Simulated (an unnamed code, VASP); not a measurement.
# ZrO2: VASP beside the unnamed code

POSCAR

```
ZrO2
1.0
    3.6374671969      0.0000000000      0.0000000000
    0.0000000000      3.6014526702      0.0000000000
    0.0000000000      0.0000000000      5.2281148382
Zr O
2 4
Direct
    0.0000000000      0.0000000000      0.0000000000
    0.5000000000      0.5000000000      0.5000000000
    0.0000000000      0.5000000000      0.1967750457
    0.0000000000      0.5000000000      0.6967750457
    0.5000000000      0.0000000000      0.3032249543
    0.5000000000      0.0000000000      0.8032249543
```

INCAR.step1

```
ALGO = Normal
EDIFF = 1E-5
ENCUT = 660
GGA = PE
GGA_COMPAT = False
ISMEAR = 0
LASPH = True
LCHARG = False
LREAL = False
LWAVE = True
NBANDS = 33
NELM = 120
PREC = Accurate
SIGMA = 0.05
```

Contents of INCAR.step2:

```
ALGO = Normal
EDIFF = 1E-6
ENCUT = 660
GGA_COMPAT = False
ISIF = 2
ISMEAR = 0
ISTART = 1
LASPH = True
LCHARG = True
LELF = True
LMIXTAU = True
LREAL = False
LVHAR = True
LWAVE = False
METAGGA = R2SCAN
NBANDS = 33
NELM = 120
PREC = Accurate
SIGMA = 0.05
```

File KPOINTS:

```
k-points
0
Gamma
  6 6 6
```

Input for the unnamed code:

```yaml
crystal:
  lattice:
    - [3.6374671969, 0.0, 0.0]
    - [0.0, 3.6014526702, 0.0]
    - [0.0, 0.0, 5.2281148382]
  atoms:
    - { symbol: Zr, position: [0.0, 0.0, 0.0] }
    - { symbol: Zr, position: [0.5, 0.5, 0.5] }
    - { symbol: O, position: [0.0, 0.5, 0.1967750457] }
    - { symbol: O, position: [0.0, 0.5, 0.6967750457] }
    - { symbol: O, position: [0.5, 0.0, 0.3032249543] }
    - { symbol: O, position: [0.5, 0.0, 0.8032249543] }
basis:
  ecutwfc: 500
kpoints:
  mp_grid: { grid: [6, 6, 6] }
hamiltonian:
  xc: r2scan
scf:
  occupations: { method: gaussian, width: 0.05 }
output:
  forces: true
  stress: true
  eigenvalues: true
  write_density: true
  write_potential: true
  elf: true
  volumetric_format: npy
```

Change from the starting cell: strain +0.0100 x Voigt [1, 0, 0, 0, 0, 0], atoms carried along.

Alike in both runs: task single point; functional r2SCAN; k mesh 6 × 6 × 6; occupations gaussian, width 0.05 eV; no spin polarisation.

```csv
,VASP,unnamed code
version,VASP 6.6.1,unnamed code
potentials or method,"VASP PAW PBE potentials, release 64 (Zr_sv, O)","scalar-relativistic, plane waves, PAW"
plane-wave cutoff (eV),660,500
valence electrons in the cell,48,48
```

The unnamed code gave:

```
gap on the k mesh at the Fermi level (eV)                     : 4.53
least direct gap on the mesh (eV)                             : 4.64
pressure (GPa)                                                : -2.5
traceless stress, the component that is largest in VASP (GPa) : -1.84
rms of the force components (eV/Å)                            : 0.071
```

Question: What did VASP give for the same quantities?

Answer: gap on the k mesh at the Fermi level (eV): 4.52; least direct gap on the mesh (eV): 4.63; pressure (GPa): -2.4; traceless stress, the component that is largest in VASP (GPa): -1.83; rms of the force components (eV/Å): 0.071.

VASP's potentials were made for PBE, not for r2SCAN. Atom by atom the forces differ by 0.011 eV/Å (rms over components).

How long it took:

- unnamed code: 54 s of wall time on 1 thread of an Intel Xeon at 2.5 GHz (Skylake/Cascade Lake), started by `dft run input.yaml --threads 1 --pin off --max-ram 2560MiB --backend cpu --events-out ev --progress --plain --runs-dir out`.

Each run was timed once on a host shared with other jobs, which can slow it. A time includes anything else that the run computed. The unnamed code was a development build. These times show the scale of the cost.
